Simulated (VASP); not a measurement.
# K (Im-3m) in VASP: a series of runs

The runs below take K through single point, relaxation of cell and atoms, with r2SCAN.

Everything below comes from runs of VASP 6.6.1. Logs are shortened: lines on timing, memory, paths and dates and some standing lists are left out, and cuts for length are marked.

**1. The cell of the first run**

It takes space group Im-3m (No. 229, cubic). Conventional cell: a = 5.335 Å, b = 5.335 Å, c = 5.335 Å, α = 90.00°, β = 90.00°, γ = 90.00°.

**2. Single point, r2SCAN**

Input file POSCAR:

```
K
1.0
   -2.6676921865      2.6676921865      2.6676921865
    2.6676921865     -2.6676921865      2.6676921865
    2.6676921865      2.6676921865     -2.6676921865
K
1
Direct
    0.0000000000      0.0000000000      0.0000000000
```

Input file INCAR.step1:

```
SYSTEM = K
PREC = Accurate
ENCUT = 550
ISMEAR = 0
SIGMA = 0.05
LREAL = .FALSE.
LASPH = .TRUE.
NELM = 120
NBANDS = 10
GGA = PE
ALGO = Normal
EDIFF = 1E-5
LWAVE = .TRUE.
LCHARG = .FALSE.
GGA_COMPAT = .FALSE.
```

Input file INCAR.step2:

```
SYSTEM = K
PREC = Accurate
ENCUT = 550
EDIFF = 1E-6
ISMEAR = 0
SIGMA = 0.05
LREAL = .FALSE.
LASPH = .TRUE.
NELM = 120
ALGO = Normal
ISIF = 2
LWAVE = .FALSE.
LCHARG = .TRUE.
METAGGA = R2SCAN
LMIXTAU = .TRUE.
LELF = .TRUE.
LVHAR = .TRUE.
NBANDS = 10
ISTART = 1
GGA_COMPAT = .FALSE.
```

Input file KPOINTS:

```
Automatic mesh
0
G
  7 7 7
  0 0 0
```

Potentials or basis: VASP PAW PBE potentials, release 64 (K_sv).

Started as:

```
> cat potpaw_PBE.64/K_sv/POTCAR > POTCAR
> cp INCAR.step1 INCAR
> mpirun -np 1 vasp_std > vasp.out
> cp INCAR.step2 INCAR
> mpirun -np 1 vasp_std > vasp.out
```

OUTCAR:

```text
SYSTEM = K
   PREC = Accurate
   ENCUT = 550
   EDIFF = 1E-6
   ISMEAR = 0
   LREAL = .FALSE.
   LASPH = .TRUE.
   NELM = 120
   ISIF = 2
   METAGGA = R2SCAN
   ISTART = 1

 ion  position               nearest neighbor table
   1  0.000  0.000  0.000-

  LATTYP: Found a body centered cubic cell.
 ALAT       =     5.3353843730

  Lattice vectors:

 A1 = (  -2.6676921865,   2.6676921865,   2.6676921865)
 A2 = (   2.6676921865,  -2.6676921865,   2.6676921865)
 A3 = (   2.6676921865,   2.6676921865,  -2.6676921865)

Analysis of symmetry for initial positions (statically):
=====================================================================
 Subroutine PRICEL returns:
 Original cell was already a primitive cell.

 Routine SETGRP: Setting up the symmetry group for a
 body centered cubic supercell.

 Subroutine GETGRP returns: Found 48 space group operations
 (whereof 48 operations were pure point group operations)
 out of a pool of 48 trial point group operations.

The static configuration has the point symmetry O_h .

Analysis of symmetry for dynamics (positions and initial velocities):
=====================================================================
 Subroutine PRICEL returns:
 Original cell was already a primitive cell.

 Routine SETGRP: Setting up the symmetry group for a
 body centered cubic supercell.

 Subroutine GETGRP returns: Found 48 space group operations
 (whereof 48 operations were pure point group operations)
 out of a pool of 48 trial point group operations.

The dynamic configuration has the point symmetry O_h .

 Subroutine INISYM returns: Found 48 space group operations
 (whereof 48 operations are pure point group operations),
 and found     1 'primitive' translations

----------------------------------------------------------------------------------------

                                     Primitive cell

  volume of cell :      75.9394

  direct lattice vectors                    reciprocal lattice vectors
    -2.667692187  2.667692187  2.667692187     0.000000000  0.187427921  0.187427921
     2.667692187 -2.667692187  2.667692187     0.187427921  0.000000000  0.187427921
     2.667692187  2.667692187 -2.667692187     0.187427921  0.187427921  0.000000000

  length of vectors
     4.620578406  4.620578406  4.620578406     0.265063108  0.265063108  0.265063108

  position of ions in fractional coordinates (direct lattice)
     0.000000000  0.000000000  0.000000000

  ion indices of the primitive-cell ions
   primitive index   ion index
                 1           1

----------------------------------------------------------------------------------------

 KPOINTS: Automatic mesh

Automatic generation of k-mesh.
 Grid dimensions read from file:
 generate k-points for:    7    7    7

 Generating k-lattice:

  Cartesian coordinates                     Fractional coordinates (reciprocal lattice)
     0.000000000  0.026775417  0.026775417     0.142857143  0.000000000  0.000000000
     0.026775417  0.000000000  0.026775417     0.000000000  0.142857143  0.000000000
     0.026775417  0.026775417  0.000000000     0.000000000  0.000000000  0.142857143

  Length of vectors
     0.037866158  0.037866158  0.037866158

  Shift w.r.t. Gamma in fractional coordinates (k-lattice)
     0.000000000  0.000000000  0.000000000

 Subroutine IBZKPT returns following result:
 ===========================================

 Found     20 irreducible k-points:

 Following reciprocal coordinates:
            Coordinates               Weight
  0.000000  0.000000  0.000000      1.000000
  0.142857  0.000000  0.000000     12.000000
  0.285714  0.000000  0.000000     12.000000
  0.428571  0.000000  0.000000     12.000000
  0.142857  0.142857  0.000000     24.000000
  0.285714  0.142857  0.000000     48.000000
[... 12 lines left out ...]
 -0.428571 -0.428571  0.285714      8.000000
 -0.428571  0.428571  0.428571      6.000000
   k-points           NKPTS =     20   k-points in BZ     NKDIM =     20   number of bands    NBANDS=     10
   number of dos      NEDOS =    301   number of ions     NIONS =      1
   total plane-waves  NPLWV =  46656
   dimension x,y,z NGX =    36 NGY =   36 NGZ =   36
   dimension x,y,z NGXF=    72 NGYF=   72 NGZF=   72
   ions per type =               1
   NGX,Y,Z   is equivalent  to a cutoff of  12.95, 12.95, 12.95 a.u.
   NGXF,Y,Z  is equivalent  to a cutoff of  25.91, 25.91, 25.91 a.u.
 SYSTEM =  K
   PREC   = accura    normal or accurate (medium, high low for compatibility)
   ISTART =      1    job   : 0-new  1-cont  2-samecut
   ICHARG =      0    charge: 1-file 2-atom 10-const
   ISPIN  =      1    spin polarized calculation?
   LNONCOLLINEAR =      F non collinear calculations
   LSORBIT =      F    spin-orbit coupling
   LASPH  =      T    aspherical Exc in radial PAW
   ENCUT  =  550.0 eV  40.42 Ry    6.36 a.u.   8.84  8.84  8.84*2*pi/ulx,y,z
   NELM   =    120;   NELMIN=  2; NELMDL=  0     # of ELM steps
   EDIFF  = 0.1E-05   stopping-criterion for ELM
   LREAL  =      F    real-space projection
   EDIFFG = 0.1E-04   stopping-criterion for IOM
   NSW    =      0    number of steps for IOM
   IBRION =     -1    ionic relax: 0-MD 1-quasi-New 2-CG
   NFREE  =      0    steps in history (QN), initial steepest desc. (CG)
   ISIF   =      2    stress and relaxation
   ISYM   =      2    0-nonsym 1-usesym 2-fastsym
   POTIM  = 0.5000    time-step for ionic-motion
   TEBEG  =    0.0;   TEEND  =   0.0 temperature during run
   PSTRESS=    0.0 pullay stress
   NELECT =       9.0000    total number of electrons
   NUPDOWN=      -1.0000    fix difference up-down
   EMIN   =  10.00;   EMAX   =-10.00  energy-range for DOS
   EFERMI =   0.00;   METHOD = LEGACY
   ISMEAR =     0;   SIGMA  =   0.05  broadening in eV -4-tet -1-fermi 0-gaus
   EFERMI_NEDOS =   21; number of points for ismear=-14 and -15
   IALGO  =     38    algorithm
   IMIX   =      4    mixing-type and parameters
     AMIX     =   0.40;   BMIX     =  1.00
     AMIX_MAG =   1.60;   BMIX_MAG =  1.00
  volume/ion in A,a.u.               =      75.94       512.46
  Fermi-wavevector in a.u.,A,eV,Ry     =   0.804143  1.519610  8.798153  0.646646
  Thomas-Fermi vector in A             =   1.912144
   LORBIT       =      0    0 simple, 1 ext, 2 COOP (PROOUT), +10 PAW based schemes
   METAGGA = R2SCAN    functional components
   LHFCALC =     F    Hartree Fock is set to
   AEXX    =    0.0000 exact exchange contribution
   IVDW    =     0    specifies the selected vdW correction
   LEPSILON=     F    determine dielectric tensor
   LRPA    =     F    only Hartree local field effects (RPA)
 non-spin polarized calculation
 Gauss-broadening in eV      SIGMA  =   0.05
  energy-cutoff  :      550.00
  volume of cell :       75.94
 maximum number of plane-waves:      2246
   NGX = 17   NGY = 17   NGZ = 17

 number of electron       9.0000001 magnetization

 Free energy of the ion-electron system (eV)
  ---------------------------------------------------
  ext. energy  EPLUGINS =         0.00000000
  ---------------------------------------------------
  free energy    TOTEN  =        -6.01411083 eV

  energy without entropy =       -6.01236008  energy(sigma->0) =       -6.01323545

 E-fermi :  -0.1841     XC(G=0):  -5.8257

 val. band max:       -0.2187703283   @ k =   0.4286   0.0000   0.0000
 cond. band min:      -0.0044195623   @ k =  -0.4286   0.4286   0.1429
 fundamental gap:      0.2143507660
 Fermi energy:        -0.1841191117

 k-point     1 :       0.0000    0.0000    0.0000
  band No.  band energies     occupation
      1     -33.8100      2.00000
      2     -16.4836      2.00000
      3     -16.4836      2.00000
      4     -16.4836      2.00000
      5      -2.3903      2.00000
      6       4.5875      0.00000
      7       4.5875      0.00000
      8       4.5875      0.00000
      9       5.5290      0.00000
     10       5.5290      0.00000

 k-point     2 :       0.1429    0.0000    0.0000
  band No.  band energies     occupation
      1     -33.8093      2.00000
      2     -16.4954      2.00000
      3     -16.4875      2.00000
      4     -16.4836      2.00000
      5      -2.1283      2.00000
      6       4.0597      0.00000
      7       4.2564      0.00000
      8       4.7917      0.00000
      9       5.2655      0.00000
     10       5.4578      0.00000

 k-point     3 :       0.2857    0.0000    0.0000
  band No.  band energies     occupation
      1     -33.8077      2.00000
      2     -16.5217      2.00000
      3     -16.4962      2.00000
      4     -16.4836      2.00000
      5      -1.3737      2.00000
      6       2.6753      0.00000
      7       3.7164      0.00000
      8       5.3745      0.00000
      9       5.3888      0.00000
     10       5.4708      0.00000

 k-point     4 :       0.4286    0.0000    0.0000
  band No.  band energies     occupation
      1     -33.8064      2.00000
      2     -16.5425      2.00000
      3     -16.5032      2.00000
      4     -16.4836      2.00000
      5      -0.2188      1.67296
      6       1.1885      0.00000
      7       3.3871      0.00000
      8       5.2791      0.00000
      9       5.8044      0.00000
     10       6.3323      0.00000

 k-point     5 :       0.1429    0.1429    0.0000
  band No.  band energies     occupation
      1     -33.8081      2.00000
      2     -16.5134      2.00000
      3     -16.4921      2.00000
      4     -16.4864      2.00000
      5      -1.6197      2.00000
      6       3.2729      0.00000
      7       3.6238      0.00000
      8       5.1093      0.00000
      9       5.1153      0.00000
     10       5.7736      0.00000

 k-point     6 :       0.2857    0.1429    0.0000
  band No.  band energies     occupation
      1     -33.8067      2.00000
      2     -16.5332      2.00000
      3     -16.5026      2.00000
      4     -16.4874      2.00000
      5      -0.6634      2.00000
      6       2.0109      0.00000
      7       3.0950      0.00000
      8       5.1061      0.00000
      9       5.5462      0.00000
     10       6.0042      0.00000
[... 131 lines left out ...]
 k-point    17 :      -0.2857    0.2857    0.2857
  band No.  band energies     occupation
      1     -33.8057      2.00000
      2     -16.5201      2.00000
      3     -16.5100      2.00000
      4     -16.5100      2.00000
      5      -0.4445      2.00000
      6       2.6198      0.00000
      7       3.6048      0.00000
      8       3.6048      0.00000
      9       4.9199      0.00000
     10       5.7082      0.00000

 k-point    18 :      -0.4286    0.4286    0.2857
  band No.  band energies     occupation
      1     -33.8047      2.00000
      2     -16.5325      2.00000
      3     -16.5176      2.00000
      4     -16.5111      2.00000
      5       0.5722      0.00000
      6       1.7397      0.00000
      7       3.3552      0.00000
      8       3.4953      0.00000
      9       4.6522      0.00000
     10       6.3461      0.00000

 k-point    19 :      -0.4286   -0.4286    0.2857
  band No.  band energies     occupation
      1     -33.8042      2.00000
      2     -16.5287      2.00000
      3     -16.5287      2.00000
      4     -16.5130      2.00000
      5       1.3805      0.00000
      6       1.3806      0.00000
      7       2.6480      0.00000
      8       4.1879      0.00000
      9       4.1880      0.00000
     10       6.2791      0.00000

 k-point    20 :      -0.4286    0.4286    0.4286
  band No.  band energies     occupation
      1     -33.8037      2.00000
      2     -16.5275      2.00000
      3     -16.5255      2.00000
      4     -16.5255      2.00000
      5       1.3031      0.00000
      6       1.7708      0.00000
      7       3.5373      0.00000
      8       3.5374      0.00000
      9       3.6407      0.00000
     10       6.6104      0.00000

------------------------ aborting loop because EDIFF is reached ----------------------------------------

  FORCE on cell =-STRESS in cart. coord.  units (eV):
  Direction    XX          YY          ZZ          XY          YZ          ZX
  --------------------------------------------------------------------------------------
  -------------------------------------------------------------------------------------
  Total       -0.0014807     -0.0014807     -0.0014807     -0.0000000     -0.0000000     -0.0000000
  in kB       -0.0312408     -0.0312408     -0.0312408     -0.0000000     -0.0000000     -0.0000000
  external PRESSURE =      -0.0312408 kB  Pullay stress =       0.0000000 kB

 VOLUME and BASIS-vectors are now :
 -----------------------------------------------------------------------------
  energy-cutoff  :      550.00
  volume of cell :       75.94
      direct lattice vectors                 reciprocal lattice vectors
    -2.667692187  2.667692187  2.667692187     0.000000000  0.187427921  0.187427921
     2.667692187 -2.667692187  2.667692187     0.187427921  0.000000000  0.187427921
     2.667692187  2.667692187 -2.667692187     0.187427921  0.187427921  0.000000000

 POSITION                                       TOTAL-FORCE (eV/Angst)
 -----------------------------------------------------------------------------------
      0.00000      0.00000      0.00000         0.000000      0.000000      0.000000
 -----------------------------------------------------------------------------------
    total drift:                               -0.000000      0.000000      0.000000

  FREE ENERGIE OF THE ION-ELECTRON SYSTEM (eV)
  ---------------------------------------------------
  free  energy   TOTEN  =        -6.0141108266 eV

  energy  without entropy=       -6.0123600829  energy(sigma->0) =       -6.01323545
```

It took 47 s on 1 thread of Intel Xeon 8481C, shared host; peak memory 0.21 GiB.

What came out:

```
Free energy            : -6.0141 eV
Pressure               : 0.0 GPa
Band gap on the k mesh : zero (an odd number of electrons rules out a gap without spin polarisation)
```

Levels at points of the mesh, in eV from the Fermi level:
| k point | band 1 | band 2 | band 3 | band 4 | band 5 | band 6 | band 7 | band 8 | band 9 | band 10 |
| --- | --- | --- | --- | --- | --- | --- | --- | --- | --- | --- |
| (0.00, 0.00, 0.00) | -33.63 | -16.30 | -16.30 | -16.30 | -2.21 | 4.77 | 4.77 | 4.77 | 5.71 | 5.71 |

Caveat: the PAW data sets were made with another functional, which shifts forces and pressure a little.

**3. Relaxation of cell and atoms, r2SCAN**

This run uses another cell than the first one, of 71.32 Å³/atom.

Input file POSCAR:

```
K
1.0
   -2.6125000000      2.6125000000      2.6125000000
    2.6125000000     -2.6125000000      2.6125000000
    2.6125000000      2.6125000000     -2.6125000000
K
1
Direct
    0.0000000000      0.0000000000      0.0000000000
```

Input file INCAR.step1:

```
  ALGO = Normal
  EDIFF = 1E-5
  EDIFFG = -0.005
  ENCUT = 550
  GGA = PE
  GGA_COMPAT = False
  IBRION = 2
  ISIF = 3
  ISMEAR = 0
  LASPH = True
  LCHARG = False
  LREAL = False
  LWAVE = True
  NELM = 120
  NELMIN = 4
  NSW = 100
  PREC = Accurate
  SIGMA = 0.05
```

Input file INCAR.step2:

```
  ALGO = Normal
  EDIFF = 1E-7
  EDIFFG = -0.03
  ENCUT = 550
  GGA_COMPAT = False
  IBRION = 2
  ISIF = 3
  ISMEAR = 0
  ISTART = 1
  LASPH = True
  LCHARG = False
  LMIXTAU = True
  LREAL = False
  LWAVE = False
  METAGGA = R2SCAN
  NELM = 120
  NELMIN = 4
  NSW = 80
  PREC = Accurate
  SIGMA = 0.05
```

Input file KPOINTS:

```
k-points
0
Gamma
  7 7 7
```

Potentials or basis: VASP PAW PBE potentials, release 64 (K_sv).

Started as:

```
> cat potpaw_PBE.64/K_sv/POTCAR > POTCAR
> cp INCAR.step1 INCAR
> mpirun -np 1 vasp_std > vasp.out
> cp INCAR.step2 INCAR
> mpirun -np 1 vasp_std > vasp.out
```

Wall time 4.2 min (1 thread of Intel Xeon 8481C, shared host); peak memory 0.22 GiB.

The run converged. Its results:

```
Free energy                           : -6.0134 eV
Relaxed volume                        : 76.02 Å³/atom
Relaxed cell                          : a = 4.622 Å, b = 4.622 Å, c = 4.622 Å, α = 109.47°, β = 109.47°, γ = 109.47°
Space group after relaxing (to 0.1 Å) : Im-3m (No. 229)
Energy gained by relaxing             : 3.4 meV/atom
Ionic steps                           : 3
Pressure after relaxing               : 0.0 GPa
Band gap on the k mesh                : zero (an odd number of electrons rules out a gap without spin polarisation)
```

The path:
```
step  energy change (eV)  largest force (eV/Å)  pressure (GPa)  volume (Å³)
   1              0.0000                0.0000            0.25        71.32
   2             -0.0016                0.0000            0.18        72.48
   3             -0.0034                0.0000           -0.03        76.02
```

Final structure:
```yaml
crystal:
  lattice:
    - [-2.66860, 2.66860, 2.66860]
    - [2.66860, -2.66860, 2.66860]
    - [2.66860, 2.66860, -2.66860]
  atoms:
    - { symbol: K, position: [0.00000, 0.00000, 0.00000] }
```

Levels at points of the mesh, in eV from the Fermi level:
| k point | band 1 | band 2 | band 3 | band 4 | band 5 | band 6 | band 7 | band 8 |
| --- | --- | --- | --- | --- | --- | --- | --- | --- |
| (0.00, 0.00, 0.00) | -33.62 | -16.30 | -16.30 | -16.30 | -2.21 | 4.77 | 4.77 | 4.77 |

Caveat: the PAW data sets were made with another functional, which shifts forces and pressure a little.

The gap in the log of VASP goes by the Fermi energy; the results here count the filled bands.